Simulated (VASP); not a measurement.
**Si2Ni: single point with PBEsol**

Si2Ni:

```
CELL_PARAMETERS angstrom
5.66211 -0.01069 5.24111
6.05814 5.06458 -0.40430
-0.26984 4.89778 5.45646
ATOMIC_POSITIONS crystal
Si 0.06367 0.19171 0.10542
Si 0.03271 0.20101 0.67629
Si 0.24143 0.45474 0.58211
Si 0.57593 0.19997 0.66059
Si 0.69851 0.60273 0.64120
Si 0.38132 0.32394 0.22214
Si 0.38899 0.77952 0.43566
Si 0.89719 0.84158 0.34901
Si 0.38811 0.53551 0.76696
Si 0.34626 0.84885 0.95049
Si 0.88597 0.84722 0.91064
Si 0.59381 0.44224 0.29132
Si 0.43312 0.02194 0.59215
Si 0.99514 0.94498 0.53789
Si 0.44592 0.07680 0.01489
Si 0.93433 0.52233 0.14944
Ni 0.15877 0.66028 0.06266
Ni 0.59436 0.98445 0.25373
Ni 0.61289 0.73478 0.09343
Ni 0.85502 0.28646 0.44693
Ni 0.93300 0.45148 0.85231
Ni 0.02919 0.49393 0.42213
Ni 0.55944 0.50341 0.98056
Ni 0.94735 0.04122 0.01825
```

- Program: VASP 6.6.1
- Task: single point
- Functional: PBEsol
- Potentials or basis: VASP PAW PBE potentials, release 64 (Si, Ni)
- Cutoff: 520 eV
- k mesh: 6 × 5 × 5
- Occupations: gaussian, width 0.1 eV
- Spin: no spin polarisation

```yaml
Pressure: 0.4 GPa
Largest_force: 0.236 eV/Å
Band_gap_on_the_k_mesh: zero (bands 72 and 73 overlap by 0.27 eV)
```

Forces in eV/Å, atoms in the order of the input:
```
Si  -0.002 -0.028  0.063
Si   0.043  0.023 -0.012
Si   0.051  0.003  0.046
Si   0.082  0.040 -0.156
Si   0.073  0.199 -0.072
Si  -0.025 -0.041  0.023
Si   0.030  0.045  0.094
Si  -0.064  0.013 -0.041
Si   0.028 -0.164 -0.080
Si   0.026  0.001 -0.030
Si  -0.035 -0.049  0.030
Si  -0.014  0.008 -0.063
Si   0.002 -0.073  0.019
Si  -0.015 -0.060  0.001
Si  -0.166  0.159  0.052
Si   0.026  0.022 -0.098
Ni   0.010 -0.066  0.087
Ni  -0.031 -0.067 -0.010
Ni   0.004  0.000 -0.032
Ni   0.077 -0.030 -0.023
Ni  -0.037 -0.034 -0.026
Ni  -0.094  0.049  0.149
Ni   0.035  0.001  0.119
Ni  -0.004  0.050 -0.040
```

Stress tensor (GPa, compression positive):
```
 0.64  0.20 -0.03
 0.20  0.26  0.22
-0.03  0.22  0.22
```

Levels at points of the mesh, in eV from the Fermi level:
| k point | band 68 | band 69 | band 70 | band 71 | band 72 | band 73 | band 74 | band 75 | band 76 | band 77 |
| --- | --- | --- | --- | --- | --- | --- | --- | --- | --- | --- |
| (0.00, 0.00, 0.00) | -0.61 | -0.44 | -0.38 | -0.13 | -0.07 | 0.19 | 0.45 | 0.51 | 0.75 | 1.00 |
| (0.50, 0.00, 0.00) | -1.05 | -0.87 | -0.82 | -0.54 | -0.04 | 0.01 | 0.11 | 0.45 | 0.53 | 1.12 |

Wall time 25 min on 1 × NVIDIA H100 80GB with 1 thread of AMD EPYC 7R13 Processor (Zen 3), with other jobs on the host, peak memory 2.4 GiB.

Caveat: the PAW data sets were made with another functional, which shifts forces and pressure a little. Spin polarisation is off, so any magnetic state and its effect on volume and gap are missing.
